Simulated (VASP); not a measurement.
# Pt4CS7 in VASP: a series of runs, part 2 of 2

VASP 6.6.1.

### Step 3. Single point, PBEsol

Contents of INCAR:

```
  PREC = Accurate
  ENCUT = 520
  EDIFF = 1E-6
  ISMEAR = -1
  SIGMA = 0.05
  LREAL = F
  LASPH = T
  NELM = 120
  ALGO = Normal
  ISIF = 2
  LWAVE = F
  LCHARG = F
  GGA = PS
  NBANDS = 55
  GGA_COMPAT = F
  NELMDL = -8
```

Contents of KPOINTS:

```
regular mesh
0
Gamma
  2 2 1
```

Contents of POSCAR:

```
Pt4CS7
1.0
    7.0717620000      0.0000000000      0.0000000000
   -3.5358800000      6.1243260000      0.0000000000
    0.0000000000      0.0000000000     18.0000000000
Pt C S
4 1 7
Direct
    0.9805410000      0.9916150000      0.5004360000
    0.0109370000      0.4855390000      0.4941690000
    0.4953980000      0.9903610000      0.4963650000
    0.5076980000      0.5211530000      0.5024950000
    0.1811260000      0.3208390000      0.5735940000
    0.1520840000      0.8271980000      0.5729400000
    0.6660050000      0.3431280000      0.5721940000
    0.6500650000      0.8436520000      0.5567720000
    0.3178480000      0.1389210000      0.4353570000
    0.3335430000      0.6629790000      0.4424720000
    0.8678740000      0.1908760000      0.4337950000
    0.8451340000      0.6710490000      0.4295280000
```

Potentials or basis: VASP PAW PBE potentials, release 64 (Pt, C, S).

Run with:

```
$ cat potpaw_PBE.64/Pt/POTCAR potpaw_PBE.64/C/POTCAR potpaw_PBE.64/S/POTCAR > POTCAR
$ mpirun -np 1 vasp_std > vasp.out
```

OUTCAR:

```text
PREC = Accurate
   ENCUT = 520
   EDIFF = 1E-6
   ISMEAR = -1
   LREAL = F
   LASPH = T
   NELM = 120
   ISIF = 2
   GGA = PS
   NELMDL = -8

 ion  position               nearest neighbor table
   1  0.981  0.992  0.500-   8 2.27  11 2.28  12 2.35   9 2.38   5 2.42   6 2.44   4 3.34   2 3.39
                             3 3.43
   2  0.011  0.486  0.494-  11 2.11  10 2.19  12 2.45   5 2.50   6 2.54   7 2.55   1 3.39   4 3.40

   3  0.495  0.990  0.496-   8 2.14  10 2.23   9 2.28   6 2.51  11 2.55   7 2.56   4 3.36   1 3.43

   4  0.508  0.521  0.502-   8 2.21  10 2.22   5 2.39   7 2.41  12 2.45   9 2.63   1 3.34   3 3.36
                             2 3.40
   5  0.181  0.321  0.574-   4 2.39   1 2.42   2 2.50
   6  0.152  0.827  0.573-   1 2.44   3 2.51   2 2.54
   7  0.666  0.343  0.572-   4 2.41   2 2.55   3 2.56
   8  0.650  0.844  0.557-   3 2.14   4 2.21   1 2.27
   9  0.318  0.139  0.435-   3 2.28   1 2.38   4 2.63
  10  0.334  0.663  0.442-   2 2.19   4 2.22   3 2.23
  11  0.868  0.191  0.434-   2 2.11   1 2.28   3 2.55
  12  0.845  0.671  0.430-   1 2.35   2 2.45   4 2.45

  LATTYP: Found a hexagonal cell.
 ALAT       =     7.0717620000
 C/A-ratio  =     2.5453345291

  Lattice vectors:

 A1 = (   7.0717620000,   0.0000000000,   0.0000000000)
 A2 = (  -3.5358800000,   6.1243260000,   0.0000000000)
 A3 = (   0.0000000000,   0.0000000000,  18.0000000000)

Analysis of symmetry for initial positions (statically):
=====================================================================
 Subroutine PRICEL returns:
 Original cell was already a primitive cell.

 Routine SETGRP: Setting up the symmetry group for a
 hexagonal supercell.

 Subroutine GETGRP returns: Found  1 space group operations
 (whereof  1 operations were pure point group operations)
 out of a pool of 24 trial point group operations.

The static configuration has the point symmetry C_1 .

[... 137 lines left out ...]
   LHFCALC =     F    Hartree Fock is set to
   AEXX    =    0.0000 exact exchange contribution
   IVDW    =     0    specifies the selected vdW correction
   LEPSILON=     F    determine dielectric tensor
   LRPA    =     F    only Hartree local field effects (RPA)
 non-spin polarized calculation
  energy-cutoff  :      520.00
  volume of cell :      779.58
 maximum number of plane-waves:     21088
 NGX is ok and might be reduce to    54
   NGX = 27   NGY = 27   NGZ = 67

 number of electron      85.9999998 magnetization

 Free energy of the ion-electron system (eV)
  ---------------------------------------------------
  ext. energy  EPLUGINS =         0.00000000
  ---------------------------------------------------
  free energy    TOTEN  =       -64.09791841 eV

  energy without entropy =      -64.00491245  energy(sigma->0) =      -64.05141543

 E-fermi :  -2.6504     XC(G=0):  -3.5656

 val. band max:       -2.6936551017   @ k =   0.5000   0.5000   0.0000
 cond. band min:      -2.6427756848   @ k =   0.0000   0.0000   0.0000
 fundamental gap:      0.0508794169
 Fermi energy:        -2.6504083860

 k-point     1 :       0.0000    0.0000    0.0000
  band No.  band energies     occupation
      1     -17.7221      2.00000
      2     -16.3213      2.00000
      3     -16.2402      2.00000
      4     -15.6121      2.00000
      5     -15.0910      2.00000
      6     -14.7394      2.00000
[... 221 lines left out ...]
     54       3.3378      0.00000
     55       3.6928      0.00000

------------------------ aborting loop because EDIFF is reached ----------------------------------------

  FORCE on cell =-STRESS in cart. coord.  units (eV):
  Direction    XX          YY          ZZ          XY          YZ          ZX
  --------------------------------------------------------------------------------------
  -------------------------------------------------------------------------------------
  Total        4.2608576      6.2287972      2.0361358     -2.7349126      0.5939628      6.5802303
  in kB        8.7568752     12.8013666      4.1846475     -5.6207672      1.2207068     13.5236286
  external PRESSURE =       8.5809631 kB  Pullay stress =       0.0000000 kB

 VOLUME and BASIS-vectors are now :
 -----------------------------------------------------------------------------
  energy-cutoff  :      520.00
  volume of cell :      779.58
      direct lattice vectors                 reciprocal lattice vectors
     7.071762000  0.000000000  0.000000000     0.141407474  0.081641614  0.000000000
    -3.535880000  6.124326000  0.000000000     0.000000000  0.163283274  0.000000000
     0.000000000  0.000000000 18.000000000     0.000000000  0.000000000  0.055555556

 POSITION                                       TOTAL-FORCE (eV/Angst)
 -----------------------------------------------------------------------------------
      3.42792      6.07297      9.00785         2.083169      1.301531      1.284346
     -1.63946      2.97360      8.89504        -1.521950      2.087231      4.566569
      0.00154      6.06529      8.93457        -2.102061      3.152998      0.833162
      1.74758      3.19171      9.04491         0.330426     -3.810910      0.504993
      0.14643      1.96492     10.32469         0.147772      0.038596     -3.224715
     -1.84937      5.06603     10.31292         0.437591     -0.253043     -0.750272
      3.49657      2.10143     10.29949         0.713827     -0.464318     -1.004377
      1.61405      5.16680     10.02190         1.968265     -0.197918      3.183450
      1.75654      0.85080      7.83643        -0.830051      1.777300     -0.335076
      0.01452      4.06030      7.96450         0.471671     -0.126424     -2.966255
      5.46248      1.16899      7.80831        -1.160133     -3.163685     -2.089999
      3.60384      4.10972      7.73150        -0.538526     -0.341359     -0.001825
 -----------------------------------------------------------------------------------
    total drift:                                0.000417     -0.000202      0.000020

  FREE ENERGIE OF THE ION-ELECTRON SYSTEM (eV)
  ---------------------------------------------------
  free  energy   TOTEN  =       -64.0979184137 eV

  energy  without entropy=      -64.0049124550  energy(sigma->0) =      -64.05141543
```

OSZICAR:

```text
N       E                     dE             d eps       ncg     rms          rms(c)
DAV:   1     0.689484623739E+03    0.68948E+03   -0.30992E+04   440   0.120E+03
DAV:   2     0.233149901311E+02   -0.66617E+03   -0.63958E+03   665   0.230E+02
DAV:   3    -0.677976961301E+02   -0.91113E+02   -0.89679E+02   528   0.923E+01
[... 22 lines left out ...]
DAV:  26    -0.640979105656E+02   -0.37957E-05   -0.21032E-07   328   0.121E-03    0.365E-04
DAV:  27    -0.640979136459E+02   -0.30803E-05   -0.91628E-08   304   0.748E-04    0.312E-04
DAV:  28    -0.640979163454E+02   -0.26995E-05   -0.66209E-08   304   0.527E-04    0.168E-04
DAV:  29    -0.640979176892E+02   -0.13438E-05   -0.36595E-08   304   0.344E-04    0.129E-04
DAV:  30    -0.640979184137E+02   -0.72454E-06   -0.18546E-08   304   0.247E-04
   1 F= -.64097918E+02 E0= -.64051415E+02  d E =-.930060E-01
```

stdout:

```text
POSCAR found type information on POSCAR PtC S
 POSCAR found :  3 types and      12 ions
 scaLAPACK will be used
 -----------------------------------------------------------------------------
|                                                                             |
|                                                                             |
|     You enforced a specific xc type in the INCAR file but a different       |
|     I HOPE YOU KNOW WHAT YOU ARE DOING!                                     |
|                                                                             |
 -----------------------------------------------------------------------------

 LDA part: xc-table for (Slater+PW92), standard interpolation
 POSCAR, INCAR and KPOINTS ok, starting setup
 FFT: planning ... GRIDC
 FFT: planning ... GRID_SOFT
 FFT: planning ... GRID
 WAVECAR not read
 entering main loop
```

Run time: 4.6 min. Hardware: 1 thread of Intel Xeon 6975P-C (Granite Rapids), shared host; peak memory 0.87 GiB.

Results:

* Free energy: -64.0979 eV
* Largest force: 5.247 eV/Å
* Band gap on the k mesh: 0.05 eV (least direct gap 0.10 eV)

Forces on the atoms (eV/Å):
```
Pt   2.083  1.302  1.284
Pt  -1.522  2.087  4.567
Pt  -2.102  3.153  0.833
Pt   0.330 -3.811  0.505
C    0.148  0.039 -3.225
S    0.438 -0.253 -0.750
S    0.714 -0.464 -1.004
S    1.968 -0.198  3.183
S   -0.830  1.777 -0.335
S    0.472 -0.126 -2.966
S   -1.160 -3.164 -2.090
S   -0.539 -0.341 -0.002
```

Levels at points of the mesh, in eV from the valence-band top:
| k point | band 39 | band 40 | band 41 | band 42 | band 43 | band 44 | band 45 | band 46 | band 47 | band 48 |
| --- | --- | --- | --- | --- | --- | --- | --- | --- | --- | --- |
| (0.00, 0.00, 0.00) | -1.36 | -1.26 | -0.73 | -0.40 | -0.05 | 0.05 | 1.96 | 2.49 | 2.63 | 2.70 |
| (0.50, 0.00, 0.00) | -0.58 | -0.39 | -0.33 | -0.16 | -0.08 | 0.14 | 1.08 | 1.39 | 1.73 | 1.96 |
| (0.00, 0.50, 0.00) | -0.73 | -0.40 | -0.33 | -0.17 | -0.03 | 0.12 | 1.17 | 1.48 | 1.57 | 2.04 |
| (0.50, 0.50, 0.00) | -0.61 | -0.54 | -0.19 | -0.13 | 0.00 | 0.27 | 1.40 | 1.50 | 1.62 | 1.87 |

Caveat: the k points lie up to 0.51 Å⁻¹ apart; the PAW data sets were made with another functional, which shifts forces and pressure a little; spin-orbit coupling is left out, which moves the levels of the heavy elements.

### Step 4. Single point, PBEsol

Contents of INCAR:

```
SYSTEM = Pt4CS7
ALGO = Normal
EDIFF = 1E-6
ENCUT = 520
GGA = PS
GGA_COMPAT = .FALSE.
ISIF = 2
ISMEAR = 0
LASPH = .TRUE.
LCHARG = .FALSE.
LREAL = .FALSE.
LWAVE = .FALSE.
NBANDS = 55
NELM = 120
NELMDL = -8
PREC = Accurate
SIGMA = 0.05
```

Contents of KPOINTS:

```
k-points
0
G
  2 2 1
  0 0 0
```

POSCAR is that of step 3.

Run with:

```
$ cat potpaw_PBE.64/Pt/POTCAR potpaw_PBE.64/C/POTCAR potpaw_PBE.64/S/POTCAR > POTCAR
$ mpirun -np 1 vasp_std > vasp.out
```

Run time: 4.2 min. Hardware: 1 thread of Intel Xeon 6975P-C (Granite Rapids), shared host; peak memory 0.87 GiB.

The run converged. Its results:

```yaml
Free_energy: -64.0555 eV
Largest_force: 5.204 eV/Å
Band_gap_on_the_k_mesh: 0.04 eV (least direct gap 0.09 eV)
```

Forces on the atoms (eV/Å):
```
Pt   2.056  1.290  1.277
Pt  -1.449  2.061  4.554
Pt  -2.072  3.187  0.885
Pt   0.271 -3.746  0.504
C    0.205  0.013 -3.256
S    0.466 -0.244 -0.745
S    0.723 -0.515 -1.006
S    1.970 -0.214  3.164
S   -0.842  1.792 -0.332
S    0.461 -0.130 -2.976
S   -1.187 -3.173 -2.113
S   -0.601 -0.320  0.044
```

Levels at points of the mesh, in eV from the valence-band top:
```
           k point  band 41  band 42  band 43  band 44  band 45  band 46
(0.00, 0.00, 0.00)    -0.73    -0.41    -0.05     0.04     1.97     2.49
(0.50, 0.00, 0.00)    -0.33    -0.16    -0.08     0.12     1.09     1.39
(0.00, 0.50, 0.00)    -0.33    -0.17    -0.02     0.10     1.17     1.47
(0.50, 0.50, 0.00)    -0.18    -0.14     0.00     0.25     1.40     1.50
```

Caveat: the k points lie up to 0.51 Å⁻¹ apart; the PAW data sets were made with another functional, which shifts forces and pressure a little; spin-orbit coupling is left out, which moves the levels of the heavy elements.
